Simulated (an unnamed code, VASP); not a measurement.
## One calculation of Zr3Ag, two programs

```
Zr Ag
1.0
     4.50429    0.00000    0.00000
     0.00000    4.50429    0.00000
     0.00000    0.00000    3.93213
Zr Ag
3 1
Direct
  0.50000 0.50000 0.00000
  0.00000 0.50000 0.50000
  0.50000 0.00000 0.50000
  0.00000 0.00000 0.00000
```

Change from the starting cell: volume scaled by 0.96.

Alike in both runs: task single point; functional LDA; k mesh 7 × 7 × 8; occupations fermi-dirac, width 0.05 eV; no spin polarisation.

|  | VASP | unnamed code |
| --- | --- | --- |
| version | VASP 6.6.1 | unnamed code |
| potentials or method | VASP PAW LDA potentials, release 64 (Zr_sv, Ag), cutoff 520 eV | all-electron LAPW, scalar-relativistic |

The unnamed code gave:

* pressure (GPa): -0.8
* traceless stress, the component that is largest in VASP (GPa): 1.67

Task: What did VASP give for the same quantities?

Result: Pressure (GPa): -0.6; traceless stress, the component that is largest in VASP (GPa): 1.65.

LDA's correlation is that of Perdew and Zunger in VASP and of Perdew and Wang (1992) in the unnamed code. The unnamed code ran all-electron here, and VASP with PAW potentials.

Run times:

|  | VASP | unnamed code |
| --- | --- | --- |
| wall time | not given | 44 s |
| run on | 1 core | 1 thread |
| processor | AMD EPYC 7R43 (Zen 3) | Intel Xeon 6975P-C (Granite Rapids) |
| launch command | `mpirun -np 1 vasp_std > vasp.out` | `dft run input.yaml --threads 1 --pin off --max-ram 4096MiB --backend cpu --events-out ev --progress --plain --runs-dir out` |

Each run was timed once on a shared host, so it is rough. A time includes anything else that the run computed. The unnamed code was a development build.
